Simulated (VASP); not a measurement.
# Sc (P6_3/mmc) in VASP: notebook

Sc is run at these levels: PBEsol; tasks: single point.

All numbers are computed with VASP 6.6.1; they aren't measurements. Logs are shortened: lines on timing, memory, paths and dates and some standing lists are left out, and cuts for length are marked.

## 1. The cell of the first run

Symmetry: P6_3/mmc, No. 194, hexagonal system. The conventional cell has a = 3.247 Å, b = 3.247 Å, c = 5.261 Å, α = 90.00°, β = 90.00°, γ = 120.00°. Sc (site symmetry -6m2) has 12 Sc at 3.23 to 3.25 Å within 4.2 Å.

## 2. Single point, PBEsol, collinear spin (24.01 Å³/atom)

Contents of INCAR:

```
ALGO = Normal
EDIFF = 1E-6
ENCUT = 500
GGA = PS
GGA_COMPAT = False
ISIF = 2
ISMEAR = -1
ISPIN = 2
LASPH = True
LCHARG = True
LELF = True
LMAXMIX = 4
LORBIT = 11
LREAL = False
LVHAR = True
LWAVE = False
MAGMOM = 1 1
NBANDS = 22
NELM = 200
PREC = Accurate
SIGMA = 0.08
```

Contents of KPOINTS:

```
k-points
0
Gamma
  14 14 8
```

Contents of POSCAR:

```
Sc
1.0
    3.2467434858      0.0000000000      0.0000000000
   -1.6233717429      2.8117623383      0.0000000000
    0.0000000000      0.0000000000      5.2605017662
Sc
2
Direct
    0.3333333333      0.6666666667      0.2500000000
    0.6666666667      0.3333333333      0.7500000000
```

Potentials or basis: VASP PAW PBE potentials, release 64 (Sc_sv).

On the command line:

```console
cat potpaw_PBE.64/Sc_sv/POTCAR > POTCAR
mpirun -np 1 vasp_std > vasp.out
```

OUTCAR:

```text
EDIFF = 1E-6
   ENCUT = 500
   GGA = PS
   ISIF = 2
   ISMEAR = -1
   ISPIN = 2
   LASPH = True
   LORBIT = 11
   LREAL = False
   NELM = 200
   PREC = Accurate

 ion  position               nearest neighbor table
   1  0.333  0.667  0.250-   2 3.23   2 3.23   2 3.23   2 3.23   2 3.23   2 3.23
   2  0.667  0.333  0.750-   1 3.23   1 3.23   1 3.23   1 3.23   1 3.23   1 3.23

  LATTYP: Found a hexagonal cell.
 ALAT       =     3.2467434858
 C/A-ratio  =     1.6202394150

  Lattice vectors:

 A1 = (   3.2467434858,   0.0000000000,   0.0000000000)
 A2 = (  -1.6233717429,   2.8117623383,   0.0000000000)
 A3 = (   0.0000000000,   0.0000000000,   5.2605017662)

Analysis of symmetry for initial positions (statically):
=====================================================================
 Subroutine PRICEL returns:
 Original cell was already a primitive cell.

 Routine SETGRP: Setting up the symmetry group for a
 hexagonal supercell.

 Subroutine GETGRP returns: Found 24 space group operations
 (whereof 12 operations were pure point group operations)
 out of a pool of 24 trial point group operations.

The static configuration has the point symmetry D_3d.
 The point group associated with its full space group is D_6h.

Analysis of symmetry for dynamics (positions and initial velocities):
=====================================================================
 Subroutine PRICEL returns:
 Original cell was already a primitive cell.

 Routine SETGRP: Setting up the symmetry group for a
 hexagonal supercell.

 Subroutine GETGRP returns: Found 24 space group operations
 (whereof 12 operations were pure point group operations)
 out of a pool of 24 trial point group operations.

The dynamic configuration has the point symmetry D_3d.
 The point group associated with its full space group is D_6h.

Analysis of structural, dynamic, and magnetic symmetry:
=====================================================================
 Subroutine PRICEL returns:
 Original cell was already a primitive cell.

 Routine SETGRP: Setting up the symmetry group for a
 hexagonal supercell.

 Subroutine GETGRP returns: Found 24 space group operations
 (whereof 12 operations were pure point group operations)
 out of a pool of 24 trial point group operations.

The overall configuration has the point symmetry D_3d.
 The point group associated with its full space group is D_6h.

 Subroutine INISYM returns: Found 24 space group operations
 (whereof 12 operations are pure point group operations),
 and found     1 'primitive' translations

----------------------------------------------------------------------------------------

                                     Primitive cell

  volume of cell :      48.0235

  direct lattice vectors                    reciprocal lattice vectors
     3.246743486  0.000000000  0.000000000     0.308000926  0.177824418  0.000000000
    -1.623371743  2.811762338  0.000000000     0.000000000  0.355648835  0.000000000
     0.000000000  0.000000000  5.260501766     0.000000000  0.000000000  0.190095935

  length of vectors
     3.246743486  3.246743486  5.260501766     0.355648835  0.355648835  0.190095935

  position of ions in fractional coordinates (direct lattice)
     0.333333333  0.666666667  0.250000000
     0.666666667  0.333333333  0.750000000

  ion indices of the primitive-cell ions
   primitive index   ion index
                 1           1
                 2           2

----------------------------------------------------------------------------------------

 KPOINTS: k-points

Automatic generation of k-mesh.
 Grid dimensions read from file:
 generate k-points for:   14   14    8

 Generating k-lattice:

  Cartesian coordinates                     Fractional coordinates (reciprocal lattice)
     0.022000066  0.012701744  0.000000000     0.071428571  0.000000000  0.000000000
     0.000000000  0.025403488  0.000000000     0.000000000  0.071428571  0.000000000
     0.000000000  0.000000000  0.023761992     0.000000000  0.000000000  0.125000000

  Length of vectors
     0.025403488  0.025403488  0.023761992

  Shift w.r.t. Gamma in fractional coordinates (k-lattice)
     0.000000000  0.000000000  0.000000000

 Subroutine IBZKPT returns following result:
 ===========================================

 Found    120 irreducible k-points:

 Following reciprocal coordinates:
            Coordinates               Weight
  0.000000  0.000000  0.000000      1.000000
  0.071429  0.000000  0.000000      6.000000
  0.142857  0.000000  0.000000      6.000000
  0.214286  0.000000  0.000000      6.000000
  0.285714  0.000000  0.000000      6.000000
  0.357143  0.000000  0.000000      6.000000
[... 16 lines left out ...]
  0.285714  0.285714  0.000000      6.000000
  0.357143  0.285714  0.000000      6.000000
 [... further k-points ...]
   k-points           NKPTS =    120   k-points in BZ     NKDIM =    120   number of bands    NBANDS=     22
   number of dos      NEDOS =    301   number of ions     NIONS =      2
   total plane-waves  NPLWV =  23040
   dimension x,y,z NGX =    24 NGY =   24 NGZ =   40
   dimension x,y,z NGXF=    48 NGYF=   48 NGZF=   80
   ions per type =               2
   NGX,Y,Z   is equivalent  to a cutoff of  12.29, 12.29, 12.64 a.u.
   NGXF,Y,Z  is equivalent  to a cutoff of  24.58, 24.58, 25.28 a.u.
 SYSTEM =  unknown system
   PREC   = accura    normal or accurate (medium, high low for compatibility)
   ISTART =      0    job   : 0-new  1-cont  2-samecut
   ICHARG =      2    charge: 1-file 2-atom 10-const
   ISPIN  =      2    spin polarized calculation?
   LNONCOLLINEAR =      F non collinear calculations
   LSORBIT =      F    spin-orbit coupling
   LASPH  =      T    aspherical Exc in radial PAW
   ENCUT  =  500.0 eV  36.75 Ry    6.06 a.u.   5.92  5.92  9.59*2*pi/ulx,y,z
   NELM   =    200;   NELMIN=  2; NELMDL= -5     # of ELM steps
   EDIFF  = 0.1E-05   stopping-criterion for ELM
   LREAL  =      F    real-space projection
   EDIFFG = 0.1E-04   stopping-criterion for IOM
   NSW    =      0    number of steps for IOM
   IBRION =     -1    ionic relax: 0-MD 1-quasi-New 2-CG
   NFREE  =      0    steps in history (QN), initial steepest desc. (CG)
   ISIF   =      2    stress and relaxation
   ISYM   =      2    0-nonsym 1-usesym 2-fastsym
   POTIM  = 0.5000    time-step for ionic-motion
   TEBEG  =    0.0;   TEEND  =   0.0 temperature during run
   PSTRESS=    0.0 pullay stress
   NELECT =      22.0000    total number of electrons
   NUPDOWN=      -1.0000    fix difference up-down
   EMIN   =  10.00;   EMAX   =-10.00  energy-range for DOS
   EFERMI =   0.00;   METHOD = LEGACY
   ISMEAR =    -1;   SIGMA  =   0.08  broadening in eV -4-tet -1-fermi 0-gaus
   EFERMI_NEDOS =   21; number of points for ismear=-14 and -15
   IALGO  =     38    algorithm
   IMIX   =      4    mixing-type and parameters
     AMIX     =   0.40;   BMIX     =  1.00
     AMIX_MAG =   1.60;   BMIX_MAG =  1.00
  volume/ion in A,a.u.               =      24.01       162.04
  Fermi-wavevector in a.u.,A,eV,Ry     =   1.262015  2.384862 21.669748  1.592682
  Thomas-Fermi vector in A             =   2.395445
   LORBIT       =     11    0 simple, 1 ext, 2 COOP (PROOUT), +10 PAW based schemes
   GGA     = PS    functional components
   LHFCALC =     F    Hartree Fock is set to
   AEXX    =    0.0000 exact exchange contribution
   IVDW    =     0    specifies the selected vdW correction
   LEPSILON=     F    determine dielectric tensor
   LRPA    =     F    only Hartree local field effects (RPA)
 spin polarized calculation
  energy-cutoff  :      500.00
  volume of cell :       48.02
 maximum number of plane-waves:      1240
 NGX is ok and might be reduce to    24

 number of electron      21.9999996 magnetization       0.0082712

 number of electron      21.9999996 magnetization      -0.0004863

 Free energy of the ion-electron system (eV)
  ---------------------------------------------------
  ext. energy  EPLUGINS =         0.00000000
  ---------------------------------------------------
  free energy    TOTEN  =       -13.23829694 eV

  energy without entropy =      -13.15312882  energy(sigma->0) =      -13.19571288

 E-fermi :   3.7359     XC(G=0): -10.0979

 val. band max:        3.7338830256   @ k =   0.2857   0.0714   0.3750
 cond. band min:       3.7496696556   @ k =   0.3571   0.2857   0.5000
 fundamental gap:      0.0157866300
 Fermi energy:         3.7359038852

 spin component 1

 k-point     1 :       0.0000    0.0000    0.0000
  band No.  band energies     occupation
      1     -45.4060      1.00000
      2     -45.3363      1.00000
      3     -24.3315      1.00000
      4     -23.9516      1.00000
      5     -23.9516      1.00000
      6     -23.8920      1.00000
[... 14 lines left out ...]
     21      10.7427      0.00000
     22      16.1036      0.00000
[... 552 lines left out ...]
  band No.  band energies     occupation
      1     -45.3255      1.00000
      2     -45.3198      1.00000
      3     -24.2195      1.00000
      4     -24.1518      1.00000
      5     -24.1452      1.00000
      6     -24.0749      1.00000
[... 14 lines left out ...]
     21       9.8080      0.00000
     22      12.7280      0.00000

 [... further k-points ...]

 spin component 2

 k-point     1 :       0.0000    0.0000    0.0000
  band No.  band energies     occupation
      1     -45.4061      1.00000
      2     -45.3364      1.00000
      3     -24.3316      1.00000
      4     -23.9517      1.00000
      5     -23.9517      1.00000
      6     -23.8921      1.00000
[... 14 lines left out ...]
     21      10.7425      0.00000
     22      16.1034      0.00000
[... 552 lines left out ...]
  band No.  band energies     occupation
      1     -45.3256      1.00000
      2     -45.3199      1.00000
      3     -24.2197      1.00000
      4     -24.1519      1.00000
      5     -24.1453      1.00000
      6     -24.0750      1.00000
[... 14 lines left out ...]
     21       9.8078      0.00000
     22      12.7278      0.00000

 [... further k-points ...]

------------------------ aborting loop because EDIFF is reached ----------------------------------------

  FORCE on cell =-STRESS in cart. coord.  units (eV):
  Direction    XX          YY          ZZ          XY          YZ          ZX
  --------------------------------------------------------------------------------------
  -------------------------------------------------------------------------------------
  Total        0.1017175      0.1017175     -0.7843635      0.0000000      0.0000000      0.0000000
  in kB        3.3935350      3.3935350    -26.1682214      0.0000000      0.0000000      0.0000000
  external PRESSURE =      -6.4603838 kB  Pullay stress =       0.0000000 kB

 VOLUME and BASIS-vectors are now :
 -----------------------------------------------------------------------------
  energy-cutoff  :      500.00
  volume of cell :       48.02
      direct lattice vectors                 reciprocal lattice vectors
     3.246743486  0.000000000  0.000000000     0.308000926  0.177824418  0.000000000
    -1.623371743  2.811762338  0.000000000     0.000000000  0.355648835  0.000000000
     0.000000000  0.000000000  5.260501766     0.000000000  0.000000000  0.190095935

 POSITION                                       TOTAL-FORCE (eV/Angst)
 -----------------------------------------------------------------------------------
     -0.00000      1.87451      1.31513         0.000000     -0.000000      0.000000
      1.62337      0.93725      3.94538        -0.000000      0.000000      0.000000
 -----------------------------------------------------------------------------------
    total drift:                                0.000000     -0.000000      0.000000

  FREE ENERGIE OF THE ION-ELECTRON SYSTEM (eV)
  ---------------------------------------------------
  free  energy   TOTEN  =       -13.2382969446 eV

  energy  without entropy=      -13.1531288189  energy(sigma->0) =      -13.19571288

 total charge

# of ion       s       p       d       tot
------------------------------------------
    1        2.282   6.108   1.019   9.409
    2        2.282   6.108   1.019   9.409
--------------------------------------------------
tot          4.563  12.216   2.039  18.818

 magnetization (x)

# of ion       s       p       d       tot
------------------------------------------
    1       -0.000  -0.000  -0.000  -0.000
    2       -0.000  -0.000  -0.000  -0.000
--------------------------------------------------
tot         -0.000  -0.000  -0.000  -0.000
```

Run time: 6.7 min. Hardware: 1 thread of AMD EPYC (Zen 3), shared host; peak memory 0.26 GiB.

What came out:

```yaml
Free_energy: -13.2383 eV
Pressure: -0.6 GPa
Band_gap_on_the_k_mesh: zero (filled and empty bands overlap)
Net_moment: 0.00 μB per cell
Valence_electrons_inside_the_program's_atomic_spheres: Sc 9.41
```

Stress tensor (GPa, compression positive):
```
 0.34  0.00  0.00
 0.00  0.34  0.00
 0.00  0.00 -2.62
```

Caveat: the PAW data sets were made with another functional, which shifts forces and pressure a little.

## 3. Single point, PBEsol, collinear spin (24.51 Å³/atom)

This run uses another cell than the first one, of 24.51 Å³/atom.

Contents of INCAR:

```
PREC = Accurate
ENCUT = 500
EDIFF = 1E-6
ISMEAR = -1
SIGMA = 0.08
LREAL = False
LASPH = True
NELM = 200
ALGO = Normal
ISIF = 2
LWAVE = False
LCHARG = False
ISPIN = 2
MAGMOM = 1 1
LORBIT = 11
LMAXMIX = 4
GGA = PS
NBANDS = 22
GGA_COMPAT = False
```

Contents of KPOINTS:

```
Automatic mesh
0
Gamma
  14 14 8
```

Contents of POSCAR:

```
Sc
1.0
    3.2691355278      0.0000000000      0.0000000000
   -1.6345677639      2.8311544155      0.0000000000
    0.0000000000      0.0000000000      5.2967822352
Sc
2
Direct
    0.3333333333      0.6666666667      0.2500000000
    0.6666666667      0.3333333333      0.7500000000
```

Potentials or basis: VASP PAW PBE potentials, release 64 (Sc_sv).

On the command line:

```console
cat potpaw_PBE.64/Sc_sv/POTCAR > POTCAR
mpirun -np 1 vasp_std > vasp.out
```

Wall time 7.1 min (1 thread of AMD EPYC (Zen 3), shared host); peak memory 0.26 GiB.

Results (log left out):

| Property | Result |
| --- | --- |
| Free energy | -13.2314 eV |
| Pressure | -1.7 GPa |
| Band gap on the k mesh | zero (filled and empty bands overlap) |
| Net moment | 0.00 μB per cell |
| Valence electrons inside the program's atomic spheres | Sc 9.39 |

Stress tensor (GPa, compression positive):
```
-0.80  0.00  0.00
 0.00 -0.80  0.00
 0.00  0.00 -3.59
```

Levels at points of the mesh, in eV from the Fermi level:
Spin up:
```csv
k point,band 7,band 8,band 9,band 10,band 11,band 12,band 13,band 14,band 15,band 16
"(0.00, 0.00, 0.00)",-27.69,-27.69,-5.16,-1.73,0.35,1.63,1.63,1.64,2.02,2.02
"(0.50, 0.00, 0.00)",-27.79,-27.75,-1.58,-1.06,-0.73,-0.24,1.17,1.48,1.72,3.87
"(0.00, 0.00, 0.50)",-27.72,-27.72,-3.68,-3.68,0.83,0.83,1.58,1.58,1.58,1.58
"(0.50, 0.00, 0.50)",-27.79,-27.79,-1.49,-1.49,0.03,0.03,1.27,1.27,2.46,2.46
```
Spin down:
| k point | band 8 | band 9 | band 10 | band 11 | band 12 | band 13 | band 14 | band 15 |
| --- | --- | --- | --- | --- | --- | --- | --- | --- |
| (0.00, 0.00, 0.00) | -27.69 | -5.16 | -1.73 | 0.35 | 1.63 | 1.63 | 1.64 | 2.02 |
| (0.50, 0.00, 0.00) | -27.75 | -1.58 | -1.06 | -0.73 | -0.24 | 1.17 | 1.48 | 1.72 |
| (0.00, 0.00, 0.50) | -27.72 | -3.68 | -3.68 | 0.83 | 0.83 | 1.58 | 1.58 | 1.58 |
| (0.50, 0.00, 0.50) | -27.79 | -1.49 | -1.49 | 0.03 | 0.03 | 1.27 | 1.27 | 2.46 |

Caveat: the PAW data sets were made with another functional, which shifts forces and pressure a little.

The gap in the log of VASP goes by the Fermi energy; the results here count the filled bands.